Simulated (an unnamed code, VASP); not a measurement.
**TiPt3 in VASP and in the unnamed code**

```
CELL_PARAMETERS angstrom
3.84076 0.00000 0.00000
0.00000 3.84076 0.00000
0.00000 0.00000 3.84076
ATOMIC_POSITIONS crystal
Ti 0.00000 0.00000 0.00000
Pt 0.00000 0.50000 0.50000
Pt 0.50000 0.00000 0.50000
Pt 0.50000 0.50000 0.00000
```

Alike in both runs: functional r2SCAN; k mesh 9 × 9 × 9; occupations fermi-dirac, width 0.1 eV; no spin polarisation.

The unnamed code relaxed the structure, and its values are those at the end. VASP's run is a single point on that final structure, the one shown.

```csv
,VASP,unnamed code
version,VASP 6.6.1,unnamed code
potentials or method,"VASP PAW PBE potentials, release 64 (Ti_sv, Pt_sv_GW)",PAW plane waves
plane-wave cutoff (eV),630,500
valence electrons in the cell,66,66
```

```csv
,VASP,unnamed code,unnamed code less VASP
pressure (GPa),18.4,18.6,+0.23
```

VASP's potentials were made for PBE, not for r2SCAN. The functional is the same, so the differences come from potentials, cutoffs and numerics. The unnamed code's warnings: stress scf threshold loose.

Spin-orbit coupling is off throughout.

How long it took:

- unnamed code: 16 s of wall time on 2 threads of an Arm Neoverse V1, started by `dft run input.yaml --threads 2 --pin off --max-ram 5632MiB --backend cpu --events-out ev --progress --plain --runs-dir out`.

Each run was timed once on a shared host, so it is rough. The unnamed code's time covers its whole relaxation. The unnamed code was a development build. These times show the scale of the cost.
